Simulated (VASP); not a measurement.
# Bi in VASP: further runs

Bi is run at these levels: PBEsol; tasks: single point.

Everything below comes from runs of VASP 6.6.1. Logs are shortened: lines on timing, memory, paths and dates and some standing lists are left out, and cuts for length are marked.

## (1) The cell of the first run

The typed cell holds 4 atoms: a = 4.538 Å, b = 4.586 Å, c = 6.366 Å, α = 90.00°, β = 90.02°, γ = 90.00°.

## (2) Single point, PBEsol

INCAR reads:

```
PREC = Accurate
ENCUT = 500
EDIFF = 1E-6
ISMEAR = -1
SIGMA = 0.05
LREAL = False
LASPH = True
NELM = 120
ALGO = Normal
ISIF = 2
LWAVE = False
LCHARG = False
GGA = PS
NBANDS = 38
GGA_COMPAT = False
```

KPOINTS reads:

```
Automatic mesh
0
Gamma
  7 7 5
```

POSCAR reads:

```
Bi
1.0
    4.5383525197      0.0000000000      0.0201164596
    0.0000000000      4.5856916899      0.0000000000
   -0.0299606998      0.0000000000      6.3663231993
Bi
4
Direct
    0.8131140920      0.2500000000      0.2499843234
    0.6869438922      0.2500000000      0.7500073376
    0.3130561078      0.7500000000      0.2499926624
    0.1868859080      0.7500000000      0.7500156766
```

Potentials or basis: VASP PAW PBE potentials, release 64 (Bi_d).

The run is started by

```console
$ cat potpaw_PBE.64/Bi_d/POTCAR > POTCAR
$ mpirun -np 1 vasp_std > vasp.out
```

OUTCAR:

```text
PREC = Accurate
   ENCUT = 500
   EDIFF = 1E-6
   ISMEAR = -1
   LREAL = False
   LASPH = True
   NELM = 120
   ISIF = 2
   GGA = PS

 ion  position               nearest neighbor table
   1  0.813  0.250  0.250-   3 3.23   3 3.23   3 3.23   3 3.23   2 3.23   2 3.23
   2  0.687  0.250  0.750-   4 3.23   4 3.23   4 3.23   4 3.23   1 3.23   1 3.23
   3  0.313  0.750  0.250-   1 3.23   1 3.23   1 3.23   1 3.23   4 3.23   4 3.23
   4  0.187  0.750  0.750-   2 3.23   2 3.23   2 3.23   2 3.23   3 3.23   3 3.23

  LATTYP: Found a simple monoclinic cell.
 ALAT       =     4.5383971031
 B/A-ratio  =     1.0104209891
 C/A-ratio  =     1.4027846294
 COS(beta)  =    -0.0002735705

  Lattice vectors:

 A1 = (   4.5383525197,   0.0000000000,   0.0201164596)
 A2 = (   0.0000000000,   4.5856916899,   0.0000000000)
 A3 = (  -0.0299606998,   0.0000000000,   6.3663231993)

Analysis of symmetry for initial positions (statically):
=====================================================================
 Subroutine PRICEL returns:
 Original cell was already a primitive cell.

 Routine SETGRP: Setting up the symmetry group for a
 simple monoclinic supercell.

 Subroutine GETGRP returns: Found  4 space group operations
 (whereof  2 operations were pure point group operations)
 out of a pool of  4 trial point group operations.

The static configuration has the point symmetry S_2 .
 The point group associated with its full space group is C_2h.

Analysis of symmetry for dynamics (positions and initial velocities):
=====================================================================
 Subroutine PRICEL returns:
 Original cell was already a primitive cell.

 Routine SETGRP: Setting up the symmetry group for a
 simple monoclinic supercell.

 Subroutine GETGRP returns: Found  4 space group operations
 (whereof  2 operations were pure point group operations)
 out of a pool of  4 trial point group operations.

The dynamic configuration has the point symmetry S_2 .
 The point group associated with its full space group is C_2h.

 Subroutine INISYM returns: Found  4 space group operations
 (whereof  2 operations are pure point group operations),
 and found     1 'primitive' translations

----------------------------------------------------------------------------------------

                                     Primitive cell

  volume of cell :     132.4954

  direct lattice vectors                    reciprocal lattice vectors
     4.538352520  0.000000000  0.020116460     0.220339680  0.000000000  0.001036946
     0.000000000  4.585691690  0.000000000     0.000000000  0.218069610  0.000000000
    -0.029960700  0.000000000  6.366323199    -0.000696235  0.000000000  0.157073260

  length of vectors
     4.538397103  4.585691690  6.366393698     0.220342120  0.218069610  0.157074803

  position of ions in fractional coordinates (direct lattice)
     0.813114092  0.250000000  0.249984323
     0.686943892  0.250000000  0.750007338
     0.313056108  0.750000000  0.249992662
     0.186885908  0.750000000  0.750015677

  ion indices of the primitive-cell ions
   primitive index   ion index
                 1           1
                 2           2
                 3           3
                 4           4

----------------------------------------------------------------------------------------

 KPOINTS: Automatic mesh

Automatic generation of k-mesh.
 Grid dimensions read from file:
 generate k-points for:    7    7    5

 Generating k-lattice:

  Cartesian coordinates                     Fractional coordinates (reciprocal lattice)
     0.031477097  0.000000000  0.000148135     0.142857143  0.000000000  0.000000000
     0.000000000  0.031152801  0.000000000     0.000000000  0.142857143  0.000000000
    -0.000139247  0.000000000  0.031414652     0.000000000  0.000000000  0.200000000

  Length of vectors
     0.031477446  0.031152801  0.031414961

  Shift w.r.t. Gamma in fractional coordinates (k-lattice)
     0.000000000  0.000000000  0.000000000

 Subroutine IBZKPT returns following result:
 ===========================================

 Found     72 irreducible k-points:

 Following reciprocal coordinates:
            Coordinates               Weight
  0.000000  0.000000  0.000000      1.000000
  0.142857  0.000000  0.000000      2.000000
  0.285714  0.000000  0.000000      2.000000
  0.428571  0.000000  0.000000      2.000000
  0.000000  0.142857  0.000000      2.000000
  0.142857  0.142857  0.000000      4.000000
[... 16 lines left out ...]
 -0.142857  0.000000  0.200000      2.000000
  0.000000  0.142857  0.200000      4.000000
 [... further k-points ...]
   k-points           NKPTS =     72   k-points in BZ     NKDIM =     72   number of bands    NBANDS=     38
   number of dos      NEDOS =    301   number of ions     NIONS =      4
   total plane-waves  NPLWV =  62208
   dimension x,y,z NGX =    36 NGY =   36 NGZ =   48
   dimension x,y,z NGXF=    72 NGYF=   72 NGZF=   96
   ions per type =               4
   NGX,Y,Z   is equivalent  to a cutoff of  13.19, 13.05, 12.53 a.u.
   NGXF,Y,Z  is equivalent  to a cutoff of  26.37, 26.10, 25.07 a.u.
 SYSTEM =  unknown system
   PREC   = accura    normal or accurate (medium, high low for compatibility)
   ISTART =      0    job   : 0-new  1-cont  2-samecut
   ICHARG =      2    charge: 1-file 2-atom 10-const
   ISPIN  =      1    spin polarized calculation?
   LNONCOLLINEAR =      F non collinear calculations
   LSORBIT =      F    spin-orbit coupling
   LASPH  =      T    aspherical Exc in radial PAW
   ENCUT  =  500.0 eV  36.75 Ry    6.06 a.u.   8.27  8.36 11.61*2*pi/ulx,y,z
   NELM   =    120;   NELMIN=  2; NELMDL= -5     # of ELM steps
   EDIFF  = 0.1E-05   stopping-criterion for ELM
   LREAL  =      F    real-space projection
   EDIFFG = 0.1E-04   stopping-criterion for IOM
   NSW    =      0    number of steps for IOM
   IBRION =     -1    ionic relax: 0-MD 1-quasi-New 2-CG
   NFREE  =      0    steps in history (QN), initial steepest desc. (CG)
   ISIF   =      2    stress and relaxation
   ISYM   =      2    0-nonsym 1-usesym 2-fastsym
   POTIM  = 0.5000    time-step for ionic-motion
   TEBEG  =    0.0;   TEEND  =   0.0 temperature during run
   PSTRESS=    0.0 pullay stress
   NELECT =      60.0000    total number of electrons
   NUPDOWN=      -1.0000    fix difference up-down
   EMIN   =  10.00;   EMAX   =-10.00  energy-range for DOS
   EFERMI =   0.00;   METHOD = LEGACY
   ISMEAR =    -1;   SIGMA  =   0.05  broadening in eV -4-tet -1-fermi 0-gaus
   EFERMI_NEDOS =   21; number of points for ismear=-14 and -15
   IALGO  =     38    algorithm
   IMIX   =      4    mixing-type and parameters
     AMIX     =   0.40;   BMIX     =  1.00
     AMIX_MAG =   1.60;   BMIX_MAG =  1.00
  volume/ion in A,a.u.               =      33.12       223.53
  Fermi-wavevector in a.u.,A,eV,Ry     =   1.257163  2.375694 21.503452  1.580459
  Thomas-Fermi vector in A             =   2.390836
   LORBIT       =      0    0 simple, 1 ext, 2 COOP (PROOUT), +10 PAW based schemes
   GGA     = PS    functional components
   LHFCALC =     F    Hartree Fock is set to
   AEXX    =    0.0000 exact exchange contribution
   IVDW    =     0    specifies the selected vdW correction
   LEPSILON=     F    determine dielectric tensor
   LRPA    =     F    only Hartree local field effects (RPA)
 non-spin polarized calculation
  energy-cutoff  :      500.00
  volume of cell :      132.50
 maximum number of plane-waves:      3383
 NGX is ok and might be reduce to    36

 number of electron      59.9999998 magnetization

 Free energy of the ion-electron system (eV)
  ---------------------------------------------------
  ext. energy  EPLUGINS =         0.00000000
  ---------------------------------------------------
  free energy    TOTEN  =       -17.16437386 eV

  energy without entropy =      -17.15465420  energy(sigma->0) =      -17.15951403

 E-fermi :   6.7527     XC(G=0): -10.0292

 val. band max:        6.6986640439   @ k =   0.1429   0.1429   0.0000
 cond. band min:       6.7684397735   @ k =   0.4286   0.0000   0.4000
 fundamental gap:      0.0697757296
 Fermi energy:         6.7527129973

 k-point     1 :       0.0000    0.0000    0.0000
  band No.  band energies     occupation
      1     -16.0759      2.00000
      2     -16.0649      2.00000
      3     -16.0467      2.00000
      4     -15.9338      2.00000
      5     -15.9212      2.00000
      6     -15.9142      2.00000
[... 30 lines left out ...]
     37      11.6216      0.00000
     38      12.0082      0.00000

 k-point     2 :       0.1429    0.0000    0.0000
  band No.  band energies     occupation
      1     -16.0539      2.00000
      2     -16.0432      2.00000
      3     -16.0384      2.00000
      4     -15.9234      2.00000
      5     -15.9102      2.00000
      6     -15.9088      2.00000
[... 30 lines left out ...]
     37      11.1611      0.00000
     38      12.2337      0.00000

 k-point     3 :       0.2857    0.0000    0.0000
  band No.  band energies     occupation
      1     -16.0156      2.00000
      2     -15.9915      2.00000
      3     -15.9815      2.00000
      4     -15.9210      2.00000
      5     -15.8936      2.00000
      6     -15.8870      2.00000
[... 30 lines left out ...]
     37      11.6813      0.00000
     38      12.5804      0.00000

 k-point     4 :       0.4286    0.0000    0.0000
  band No.  band energies     occupation
      1     -15.9836      2.00000
      2     -15.9495      2.00000
      3     -15.8990      2.00000
      4     -15.8903      2.00000
      5     -15.8715      2.00000
      6     -15.8576      2.00000
[... 30 lines left out ...]
     37      13.1614      0.00000
     38      13.5117      0.00000
[... 703 lines left out ...]
      4     -15.9183      2.00000
      5     -15.8902      2.00000
      6     -15.8836      2.00000
[... 30 lines left out ...]
     37      11.7876      0.00000
     38      12.9255      0.00000

 k-point    23 :      -0.1429    0.0000    0.2000
  band No.  band energies     occupation
      1     -16.0531      2.00000
      2     -16.0444      2.00000
      3     -16.0190      2.00000
      4     -15.9212      2.00000
      5     -15.9130      2.00000
      6     -15.9118      2.00000
[... 30 lines left out ...]
     37      11.0529      0.00000
     38      11.9355      0.00000

 k-point    24 :       0.0000    0.1429    0.2000
  band No.  band energies     occupation
      1     -16.0530      2.00000
      2     -16.0444      2.00000
      3     -16.0188      2.00000
      4     -15.9214      2.00000
      5     -15.9123      2.00000
      6     -15.9121      2.00000
[... 30 lines left out ...]
     37      11.3133      0.00000
     38      11.6486      0.00000

 [... further k-points ...]
[... 5 lines left out ...]
  --------------------------------------------------------------------------------------
  -------------------------------------------------------------------------------------
  Total       -0.0247328     -0.0397516     -0.0823144      0.0000000      0.0000000      0.0025334
  in kB       -0.2990775     -0.4806895     -0.9953726      0.0000000      0.0000000      0.0306351
  external PRESSURE =      -0.5917132 kB  Pullay stress =       0.0000000 kB

 VOLUME and BASIS-vectors are now :
 -----------------------------------------------------------------------------
  energy-cutoff  :      500.00
  volume of cell :      132.50
      direct lattice vectors                 reciprocal lattice vectors
     4.538352520  0.000000000  0.020116460     0.220339680  0.000000000  0.001036946
     0.000000000  4.585691690  0.000000000     0.000000000  0.218069610  0.000000000
    -0.029960700  0.000000000  6.366323199    -0.000696235  0.000000000  0.157073260

 POSITION                                       TOTAL-FORCE (eV/Angst)
 -----------------------------------------------------------------------------------
      3.68271      1.14642      1.60784         0.001699     -0.000000      0.000448
      3.09512      1.14642      4.78861        -0.002244     -0.000000     -0.000435
      1.41327      3.43927      1.59783         0.002244      0.000000      0.000435
      0.82568      3.43927      4.77860        -0.001699     -0.000000     -0.000448
 -----------------------------------------------------------------------------------
    total drift:                                0.000000      0.000000      0.000000

  FREE ENERGIE OF THE ION-ELECTRON SYSTEM (eV)
  ---------------------------------------------------
  free  energy   TOTEN  =       -17.1643738608 eV

  energy  without entropy=      -17.1546541994  energy(sigma->0) =      -17.15951403
```

Run time: 6 min. Hardware: 1 thread of Oxide Virtual Turin-like, shared host; peak memory 0.34 GiB.

Results:

```
Free energy : -17.1644 eV
Pressure    : -0.1 GPa
```

Forces on the atoms (eV/Å):
```
Bi   0.002  0.000  0.000
Bi  -0.002  0.000  0.000
Bi   0.002  0.000  0.000
Bi  -0.002  0.000  0.000
```

Caveat: the PAW data sets were made with another functional, which shifts forces and pressure a little; spin-orbit coupling is left out, which moves the levels of the heavy elements.

## (3) Single point, PBEsol

This run uses another cell than the first one, of 34.31 Å³/atom.

INCAR reads:

```
SYSTEM = Bi
PREC = Accurate
ENCUT = 500
EDIFF = 1E-6
ISMEAR = -1
SIGMA = 0.05
LREAL = .FALSE.
LASPH = .TRUE.
NELM = 120
ALGO = Normal
ISIF = 2
LWAVE = .FALSE.
LCHARG = .FALSE.
GGA = PS
NBANDS = 38
GGA_COMPAT = .FALSE.
```

KPOINTS reads:

```
Automatic mesh
0
G
  7 7 5
  0 0 0
```

POSCAR reads:

```
Bi
1.0
    4.6249037027      0.0000000000      0.0000000000
    0.0000000000      4.6273650713      0.0000000000
   -0.0589586189      0.0000000000      6.4131386675
Bi
4
Direct
    0.8068207907      0.2500000000      0.2500716103
    0.6934423710      0.2500000000      0.7499551288
    0.3065576290      0.7500000000      0.2500448712
    0.1931792093      0.7500000000      0.7499283897
```

Potentials or basis: VASP PAW PBE potentials, release 64 (Bi_d).

The run is started by

```console
$ cat potpaw_PBE.64/Bi_d/POTCAR > POTCAR
$ mpirun -np 1 vasp_std > vasp.out
```

Wall time 5.9 min (1 thread of Oxide Virtual Turin-like, shared host); peak memory 0.35 GiB.

The run converged. Its results:

```
Free energy            : -17.1360 eV
Pressure               : -1.7 GPa
Largest force          : 0.013 eV/Å
Band gap on the k mesh : zero (bands 30 and 31 overlap by 0.02 eV)
```

Forces on the atoms (eV/Å):
```
Bi   0.011  0.000  0.000
Bi  -0.013  0.000  0.000
Bi   0.013  0.000  0.000
Bi  -0.011  0.000  0.000
```

Stress tensor (GPa, compression positive):
```
-2.10  0.00  0.07
 0.00 -1.99  0.00
 0.07  0.00 -1.06
```

Levels at points of the mesh, in eV from the Fermi level:
```csv
k point,band 27,band 28,band 29,band 30,band 31,band 32,band 33,band 34
"(0.00, 0.00, 0.00)",-2.82,-1.43,-1.18,-1.16,2.89,3.24,3.24,3.49
```

Caveat: the PAW data sets were made with another functional, which shifts forces and pressure a little; spin-orbit coupling is left out, which moves the levels of the heavy elements.

The gap in the log of VASP goes by the Fermi energy; the results here count the filled bands.